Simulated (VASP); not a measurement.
# MnS (zincblende type) (F-43m) in VASP: a series of runs, part 2 of 2

VASP 6.6.1. Earlier steps stand in the parts before.

### 3 Electric field gradients, PBE, collinear spin, ferromagnetic start (23.76 Å³/atom)

This run uses another cell than the first one, of 23.76 Å³/atom.

Contents of INCAR:

```
PREC = Accurate
ENCUT = 520
EDIFF = 1E-8
ISMEAR = -1
SIGMA = 0.05
LREAL = F
LASPH = T
NELM = 150
ALGO = Normal
ISIF = 2
LWAVE = F
LCHARG = F
ISPIN = 2
MAGMOM = 4 0
LORBIT = 11
LMAXMIX = 4
GGA = PE
LEFG = T
NBANDS = 20
```

Contents of KPOINTS:

```
regular mesh
0
Gamma
  12 12 12
```

Contents of POSCAR:

```
MnS
1.0
    0.0000000000      2.8750123589      2.8750123589
    2.8750123589      0.0000000000      2.8750123589
    2.8750123589      2.8750123589      0.0000000000
Mn S
1 1
Direct
    0.0000000000      0.0000000000      0.0000000000
    0.2500000000      0.2500000000      0.2500000000
```

Potentials or basis: VASP PAW PBE potentials, release 64 (Mn_pv, S).

Launch:

```console
> cat potpaw_PBE.64/Mn_pv/POTCAR potpaw_PBE.64/S/POTCAR > POTCAR
> mpirun -np 1 vasp_std > vasp.out
```

OUTCAR:

```text
PREC = Accurate
   ENCUT = 520
   EDIFF = 1E-8
   ISMEAR = -1
   LREAL = F
   LASPH = T
   NELM = 150
   ISIF = 2
   ISPIN = 2
   LORBIT = 11
   GGA = PE

 ion  position               nearest neighbor table
   1  0.000  0.000  0.000-   2 2.49   2 2.49   2 2.49   2 2.49
   2  0.250  0.250  0.250-   1 2.49   1 2.49   1 2.49   1 2.49

  LATTYP: Found a face centered cubic cell.
 ALAT       =     5.7500247178

  Lattice vectors:

 A1 = (   0.0000000000,   2.8750123589,   2.8750123589)
 A2 = (   2.8750123589,   0.0000000000,   2.8750123589)
 A3 = (   2.8750123589,   2.8750123589,   0.0000000000)

Analysis of symmetry for initial positions (statically):
=====================================================================
 Subroutine PRICEL returns:
 Original cell was already a primitive cell.

 Routine SETGRP: Setting up the symmetry group for a
 face centered cubic supercell.

 Subroutine GETGRP returns: Found 24 space group operations
 (whereof 24 operations were pure point group operations)
 out of a pool of 48 trial point group operations.

The static configuration has the point symmetry T_d .

Analysis of symmetry for dynamics (positions and initial velocities):
=====================================================================
 Subroutine PRICEL returns:
 Original cell was already a primitive cell.

 Routine SETGRP: Setting up the symmetry group for a
 face centered cubic supercell.

 Subroutine GETGRP returns: Found 24 space group operations
 (whereof 24 operations were pure point group operations)
 out of a pool of 48 trial point group operations.

The dynamic configuration has the point symmetry T_d .

Analysis of structural, dynamic, and magnetic symmetry:
=====================================================================
 Subroutine PRICEL returns:
 Original cell was already a primitive cell.

 Routine SETGRP: Setting up the symmetry group for a
 face centered cubic supercell.

 Subroutine GETGRP returns: Found 24 space group operations
 (whereof 24 operations were pure point group operations)
 out of a pool of 48 trial point group operations.

The overall configuration has the point symmetry T_d .

 Subroutine INISYM returns: Found 24 space group operations
 (whereof 24 operations are pure point group operations),
 and found     1 'primitive' translations

----------------------------------------------------------------------------------------

                                     Primitive cell

  volume of cell :      47.5280

  direct lattice vectors                    reciprocal lattice vectors
     0.000000000  2.875012359  2.875012359    -0.173912296  0.173912296  0.173912296
     2.875012359  0.000000000  2.875012359     0.173912296 -0.173912296  0.173912296
     2.875012359  2.875012359  0.000000000     0.173912296  0.173912296 -0.173912296

  length of vectors
     4.065881470  4.065881470  4.065881470     0.301224933  0.301224933  0.301224933

  position of ions in fractional coordinates (direct lattice)
[... 106 lines left out ...]
   AEXX    =    0.0000 exact exchange contribution
   IVDW    =     0    specifies the selected vdW correction
   LEPSILON=     F    determine dielectric tensor
   LRPA    =     F    only Hartree local field effects (RPA)
 spin polarized calculation
  energy-cutoff  :      520.00
  volume of cell :       47.53
 maximum number of plane-waves:      1303
   NGX = 15   NGY = 15   NGZ = 15

 number of electron      19.0000016 magnetization       4.9952376

 Free energy of the ion-electron system (eV)
  ---------------------------------------------------
  ext. energy  EPLUGINS =         0.00000000
  ---------------------------------------------------
  free energy    TOTEN  =       -14.06454796 eV

  energy without entropy =      -14.06349981  energy(sigma->0) =      -14.06402388

 E-fermi :   3.8691     XC(G=0):  -8.9480

 val. band max:        3.8290360100   @ k =   0.0000   0.0000   0.0000
 cond. band min:       4.0494346258   @ k =  -0.2500   0.5000   0.2500
 fundamental gap:      0.2203986159
 Fermi energy:         3.8690816433

 spin component 1

 k-point     1 :       0.0000    0.0000    0.0000
  band No.  band energies     occupation
      1     -46.9974      1.00000
      2     -46.9974      1.00000
      3     -46.9974      1.00000
      4      -9.6623      1.00000
      5      -0.8122      1.00000
      6      -0.8122      1.00000
[... 541 lines left out ...]
     19      15.7114      0.00000
     20      17.0821      0.00000

 [... further k-points ...]

 spin component 2

 k-point     1 :       0.0000    0.0000    0.0000
  band No.  band energies     occupation
      1     -42.3157      1.00000
      2     -42.3157      1.00000
      3     -42.3157      1.00000
      4      -9.3810      1.00000
      5       0.7929      1.00000
      6       0.7929      1.00000
[... 541 lines left out ...]
     19      16.4438      0.00000
     20      17.9332      0.00000

 [... further k-points ...]

------------------------ aborting loop because EDIFF is reached ----------------------------------------

  FORCE on cell =-STRESS in cart. coord.  units (eV):
  Direction    XX          YY          ZZ          XY          YZ          ZX
  --------------------------------------------------------------------------------------
  -------------------------------------------------------------------------------------
  Total       -0.8472424     -0.8472424     -0.8472424     -0.0000000     -0.0000000      0.0000000
  in kB      -28.5607189    -28.5607189    -28.5607189     -0.0000000     -0.0000000      0.0000000
  external PRESSURE =     -28.5607189 kB  Pullay stress =       0.0000000 kB

 VOLUME and BASIS-vectors are now :
 -----------------------------------------------------------------------------
  energy-cutoff  :      520.00
  volume of cell :       47.53
      direct lattice vectors                 reciprocal lattice vectors
     0.000000000  2.875012359  2.875012359    -0.173912296  0.173912296  0.173912296
     2.875012359  0.000000000  2.875012359     0.173912296 -0.173912296  0.173912296
     2.875012359  2.875012359  0.000000000     0.173912296  0.173912296 -0.173912296

 POSITION                                       TOTAL-FORCE (eV/Angst)
 -----------------------------------------------------------------------------------
      0.00000      0.00000      0.00000        -0.000000     -0.000000     -0.000000
      1.43751      1.43751      1.43751         0.000000      0.000000      0.000000
 -----------------------------------------------------------------------------------
    total drift:                               -0.000001     -0.000001     -0.000001

  FREE ENERGIE OF THE ION-ELECTRON SYSTEM (eV)
  ---------------------------------------------------
  free  energy   TOTEN  =       -14.0645479646 eV

  energy  without entropy=      -14.0634998054  energy(sigma->0) =      -14.06402388

 Electric field gradients (V/A^2)
---------------------------------------------------------------------
 ion       V_xx      V_yy      V_zz      V_xy      V_xz      V_yz
---------------------------------------------------------------------
   1       0.000    -0.000    -0.000    -0.000    -0.000    -0.000
   2       0.000     0.000     0.000    -0.000    -0.000    -0.000
---------------------------------------------------------------------

 Electric field gradients after diagonalization (V/A^2)
 (convention: |V_zz| > |V_xx| > |V_yy|)
----------------------------------------------------------------------
 ion       V_xx      V_yy      V_zz     asymmetry (V_yy - V_xx)/ V_zz
----------------------------------------------------------------------
   1       0.000     0.000    -0.001       0.000
   2       0.000     0.000    -0.000       0.000
----------------------------------------------------------------------

           NMR quadrupolar parameters

 Cq : quadrupolar parameter    Cq=e*Q*V_zz/h
 eta: asymmetry parameters     (V_yy - V_xx)/ V_zz
 Q  : nuclear electric quadrupole moment in mb (millibarn)
----------------------------------------------------------------------
 ion       Cq(MHz)       eta       Q (mb)
----------------------------------------------------------------------
   1      -0.000       0.000       1.000
   2      -0.000       0.000       1.000
----------------------------------------------------------------------

 total charge

# of ion       s       p       d       tot
------------------------------------------
    1        0.246   6.182   4.878  11.306
    2        1.315   2.424   0.000   3.738
--------------------------------------------------
tot          1.561   8.606   4.878  15.045

 magnetization (x)

# of ion       s       p       d       tot
------------------------------------------
    1        0.049   0.058   4.297   4.404
    2        0.012   0.076   0.000   0.087
--------------------------------------------------
tot          0.060   0.134   4.297   4.492
```

OSZICAR:

```text
N       E                     dE             d eps       ncg     rms          rms(c)
DAV:   1     0.145762209674E+03    0.14576E+03   -0.10123E+04  5880   0.911E+02
DAV:   2    -0.693427532278E+01   -0.15270E+03   -0.14350E+03  6032   0.265E+02
DAV:   3    -0.151102772780E+02   -0.81760E+01   -0.80836E+01  6620   0.662E+01
DAV:   4    -0.152230035915E+02   -0.11273E+00   -0.11265E+00  6596   0.806E+00
DAV:   5    -0.152250020141E+02   -0.19984E-02   -0.19984E-02  6540   0.113E+00    0.103E+01
DAV:   6    -0.140889205683E+02    0.11361E+01   -0.62859E+00  6576   0.272E+01    0.105E+01
DAV:   7    -0.140626729473E+02    0.26248E-01   -0.79782E-01  6344   0.987E+00    0.627E+00
DAV:   8    -0.140671636096E+02   -0.44907E-02   -0.41906E-02  6580   0.166E+00    0.317E+00
DAV:   9    -0.140634188581E+02    0.37448E-02   -0.14808E-02  6044   0.106E+00    0.307E-01
DAV:  10    -0.140641982574E+02   -0.77940E-03   -0.34497E-03  6352   0.397E-01    0.170E-01
DAV:  11    -0.140644013467E+02   -0.20309E-03   -0.31550E-04  6524   0.171E-01    0.127E-01
DAV:  12    -0.140645043879E+02   -0.10304E-03   -0.10891E-04  6252   0.676E-02    0.885E-02
DAV:  13    -0.140645379138E+02   -0.33526E-04   -0.31795E-05  6300   0.362E-02    0.275E-02
DAV:  14    -0.140645462068E+02   -0.82930E-05   -0.94765E-06  6376   0.260E-02    0.798E-03
DAV:  15    -0.140645471101E+02   -0.90327E-06   -0.11369E-06  6632   0.694E-03    0.315E-03
DAV:  16    -0.140645479229E+02   -0.81282E-06   -0.80208E-07  6172   0.505E-03    0.187E-03
DAV:  17    -0.140645479619E+02   -0.38982E-07   -0.12461E-07  6544   0.228E-03    0.593E-04
DAV:  18    -0.140645479646E+02   -0.27057E-08   -0.23470E-09  5188   0.406E-04
   1 F= -.14064548E+02 E0= -.14064024E+02  d E =-.104816E-02  mag=     4.9952
```

Run time: 91 s. Hardware: 1 thread of Intel Xeon Platinum 8488C (Sapphire Rapids), shared host; peak memory 0.25 GiB.

What came out:

* Free energy: -14.0645 eV
* Pressure: -2.9 GPa
* Band gap on the k mesh: 0.22 eV (least direct gap 0.69 eV)
* Net moment: 5.00 μB per cell
* Site moments: Mn +4.40; S +0.09 μB
* Largest electric field gradient by atom: zero within the noise of the run
* Valence electrons inside the program's atomic spheres: Mn 11.31; S 3.74

Caveat: a cell with one magnetic atom can't hold antiferromagnetic order, which such compounds often take.

### 4 Electric field gradients, PBE, collinear spin, ferromagnetic start (23.76 Å³/atom)

This run uses another cell than the first one, of 23.76 Å³/atom.

Contents of INCAR:

```
SYSTEM = MnS
PREC = Accurate ; ENCUT = 520
EDIFF = 1E-8 ; ISMEAR = -1
SIGMA = 0.05 ; LREAL = .FALSE.
LASPH = .TRUE. ; NELM = 150
ALGO = Normal ; ISIF = 2
LWAVE = .FALSE. ; LCHARG = .FALSE.
ISPIN = 2 ; MAGMOM = 4 0
LORBIT = 11 ; LMAXMIX = 4
GGA = PE ; LEFG = .TRUE.
NBANDS = 20
```

Contents of KPOINTS:

```
regular mesh
0
G
  12 12 12
  0 0 0
```

POSCAR is that of step 3.

Potentials or basis: VASP PAW PBE potentials, release 64 (Mn_pv, S).

Launch:

```console
> cat potpaw_PBE.64/Mn_pv/POTCAR potpaw_PBE.64/S/POTCAR > POTCAR
> mpirun -np 1 vasp_std > vasp.out
```

OUTCAR:

```text
SYSTEM = MnS
   PREC = Accurate
   ENCUT = 520
   EDIFF = 1E-8
   ISMEAR = -1
   LREAL = .FALSE.
   LASPH = .TRUE.
   NELM = 150
   ISIF = 2
   ISPIN = 2
   LORBIT = 11
   GGA = PE

 ion  position               nearest neighbor table
   1  0.000  0.000  0.000-   2 2.49   2 2.49   2 2.49   2 2.49
   2  0.250  0.250  0.250-   1 2.49   1 2.49   1 2.49   1 2.49

  LATTYP: Found a face centered cubic cell.
 ALAT       =     5.7500247178

  Lattice vectors:

 A1 = (   0.0000000000,   2.8750123589,   2.8750123589)
 A2 = (   2.8750123589,   0.0000000000,   2.8750123589)
 A3 = (   2.8750123589,   2.8750123589,   0.0000000000)

Analysis of symmetry for initial positions (statically):
[... 1346 lines left out ...]
 (convention: |V_zz| > |V_xx| > |V_yy|)
----------------------------------------------------------------------
 ion       V_xx      V_yy      V_zz     asymmetry (V_yy - V_xx)/ V_zz
----------------------------------------------------------------------
   1       0.000     0.000    -0.001       0.000
   2       0.000     0.000    -0.000       0.000
----------------------------------------------------------------------

           NMR quadrupolar parameters

 Cq : quadrupolar parameter    Cq=e*Q*V_zz/h
 eta: asymmetry parameters     (V_yy - V_xx)/ V_zz
 Q  : nuclear electric quadrupole moment in mb (millibarn)
----------------------------------------------------------------------
 ion       Cq(MHz)       eta       Q (mb)
----------------------------------------------------------------------
   1      -0.000       0.000       1.000
   2      -0.000       0.000       1.000
----------------------------------------------------------------------

 total charge

# of ion       s       p       d       tot
------------------------------------------
    1        0.246   6.182   4.878  11.306
    2        1.315   2.424   0.000   3.738
--------------------------------------------------
tot          1.561   8.606   4.878  15.045

 magnetization (x)

# of ion       s       p       d       tot
------------------------------------------
    1        0.049   0.058   4.297   4.404
    2        0.012   0.076   0.000   0.087
--------------------------------------------------
tot          0.060   0.134   4.297   4.492
```

stdout:

```text
POSCAR found type information on POSCAR MnS
 POSCAR found :  2 types and       2 ions
 scaLAPACK will be used
 LDA part: xc-table for (Slater+PW92), standard interpolation
 POSCAR, INCAR and KPOINTS ok, starting setup
 FFT: planning ... GRIDC
 FFT: planning ... GRID_SOFT
 FFT: planning ... GRID
 WAVECAR not read
 entering main loop
ion   1

ion   2
```

Wall time 99 s (1 thread of Intel Xeon Platinum 8488C (Sapphire Rapids), shared host); peak memory 0.25 GiB.

What came out:

```
Free energy                                           : -14.0645 eV
Pressure                                              : -2.9 GPa
Band gap on the k mesh                                : 0.22 eV (least direct gap 0.69 eV)
Net moment                                            : 5.00 μB per cell
Site moments                                          : Mn +4.40; S +0.09 μB
Largest electric field gradient by atom               : zero within the noise of the run
Valence electrons inside the program's atomic spheres : Mn 11.31; S 3.74
```

Levels at points of the mesh, in eV from the valence-band top:
Spin up:
```tsv
k point	band 9	band 10	band 11	band 12	band 13	band 14	band 15	band 16
(0.00, 0.00, 0.00)	-3.20	0.00	0.00	0.00	0.69	5.73	5.73	5.73
(0.50, 0.00, 0.00)	-3.11	-2.94	-0.90	-0.90	2.70	6.14	6.14	6.51
(0.50, 0.50, 0.00)	-3.03	-2.75	-2.16	-2.16	2.67	4.13	8.54	10.09
```
Spin down:
```csv
k point,band 5,band 6,band 7,band 8,band 9,band 10
"(0.00, 0.00, 0.00)",-3.04,-3.04,-3.04,0.92,0.92,1.75
"(0.50, 0.00, 0.00)",-4.77,-2.98,-2.98,0.97,1.03,1.03
"(0.50, 0.50, 0.00)",-4.69,-3.11,-3.11,0.24,0.92,1.28
```

Caveat: a cell with one magnetic atom can't hold antiferromagnetic order, which such compounds often take.
